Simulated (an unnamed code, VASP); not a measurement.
# One calculation of Mg, two programs

Contents of INCAR:

```
SYSTEM = Mg
PREC = Accurate
ENCUT = 600
EDIFF = 1E-6
ISMEAR = 0
SIGMA = 0.1
LREAL = .False.
LASPH = .True.
NELM = 60
ALGO = Normal
ISIF = 3
LWAVE = .False.
LCHARG = .False.
GGA = PE
IBRION = 2
NSW = 90
EDIFFG = -0.0325
```

Contents of KPOINTS:

```
Automatic mesh
0
Gamma
  6 6 4
  0 0 0
```

POSCAR

```
Mg
1.0
    5.4649133934      0.0000000000      0.0000000000
   -2.7324566967      4.7327538282      0.0000000000
    0.0000000000      0.0000000000      5.0299987810
Mg
4
Direct
    0.6611520145      0.0000000000      0.0000000000
    0.3388479855      0.3388479855      0.0000000000
    0.0000000000      0.6611520145      0.0000000000
    0.0000000000      0.0000000000      0.5000000000
```

Input for the unnamed code:

```yaml
crystal:
  lattice:
    - [5.4649133934, 0.0, 0.0]
    - [-2.7324566967, 4.7327538282, 0.0]
    - [0.0, 0.0, 5.029998781]
  atoms:
    - { symbol: Mg, position: [0.6611520145, 0.0, 0.0] }
    - { symbol: Mg, position: [0.3388479855, 0.3388479855, 0.0] }
    - { symbol: Mg, position: [0.0, 0.6611520145, 0.0] }
    - { symbol: Mg, position: [0.0, 0.0, 0.5] }
basis:
  ecutwfc: 420
kpoints:
  mp_grid: { grid: [6, 6, 4] }
hamiltonian:
  xc: pbe
scf:
  occupations: { method: gaussian, width: 0.1 }
output:
  forces: true
  stress: true
  eigenvalues: true
relax:
  adjacent_minimum: "off"
  f_tol: 0.0325
  max_steps: 70
  cell: { stress_tol: 0.24 }
```

Alike in both runs: task relaxation of cell and atoms; functional PBE; k mesh 6 × 6 × 4; occupations gaussian, width 0.1 eV; no spin polarisation.

```csv
,VASP,unnamed code
version,VASP 6.6.1,unnamed code
potentials or method,"VASP PAW PBE potentials, release 64 (Mg), cutoff 600 eV","scalar-relativistic, plane waves, PAW"
valence electrons in the cell,8,40
```

VASP gave:

```
gap on the k mesh at the Fermi level, each at its own relaxed structure (eV) : none
relaxed volume (Å³/atom)                                                     : 30.09
relaxed cell length with the largest relative difference (Å)                 : 4.712
```

Question: Estimate the unnamed code's values.

Answer: gap on the k mesh at the Fermi level, each at its own relaxed structure (eV): none; relaxed volume (Å³/atom): 30.11; relaxed cell length with the largest relative difference (Å): 4.727.

A gap of «none» marks a metal or a gap that the smearing closes. VASP's potentials hold 8 valence electrons a cell and the unnamed code's 40, so a difference there can come from the potentials and not from the codes.

Cost of the runs:

- unnamed code: 9.1 s of wall time on 2 threads of an Intel Xeon Platinum 8488C (Sapphire Rapids), started by `dft run input.yaml --threads 2 --pin off --max-ram 5120MiB --backend cpu --events-out ev --progress --plain --runs-dir out`.

Each time is that of a single run on a host shared with other jobs, which can slow it. The unnamed code's time covers its whole relaxation, of 5 steps. The unnamed code was a development build.
